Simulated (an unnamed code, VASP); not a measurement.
**CsBr in VASP and in the unnamed code**

```
CELL_PARAMETERS angstrom
0.00000 3.69419 3.69419
3.69419 0.00000 3.69419
3.69419 3.69419 0.00000
ATOMIC_POSITIONS crystal
Cs 0.00000 0.00000 0.00000
Br 0.50000 0.50000 0.50000
```

Alike in both runs: functional PBE; k mesh 6 × 6 × 6; occupations gaussian, width 0.02 eV; no spin polarisation.

The unnamed code relaxed the structure, and its values are those at the end. VASP's run is a single point on that final structure, the one shown.

|  | VASP | unnamed code |
| --- | --- | --- |
| version | VASP 6.6.1 | unnamed code |
| potentials or method | VASP PAW PBE potentials, release 64 (Cs_sv, Br), cutoff 500 eV | scalar-relativistic, plane waves, PAW |
| valence electrons in the cell | 16 | 16 |

```csv
,VASP,unnamed code,unnamed code less VASP
gap on the k mesh at the Fermi level (eV),4.26,4.27,+0.010
least direct gap on the mesh (eV),4.26,4.27,+0.010
pressure (GPa),0.0,0.0,-0.02
```

The functional is the same, so the differences come from potentials, cutoffs and numerics.

Spin-orbit coupling is off throughout.

How long it took:

|  | VASP | unnamed code |
| --- | --- | --- |
| wall time | not given | 7.2 s |
| run on | 1 core | 1 thread |
| processor | Intel Xeon Platinum 8488C (Sapphire Rapids) | AMD EPYC 7R43 (Zen 3) |
| launch command | `mpirun -np 1 vasp_std > vasp.out` | `dft run input.yaml --threads 1 --pin off --max-ram 2560MiB --backend cpu --events-out ev --progress --plain --runs-dir out` |

Each time is that of a single run on a shared host, so it is rough. The unnamed code's time covers its whole relaxation, of 4 steps. The unnamed code was a development build.
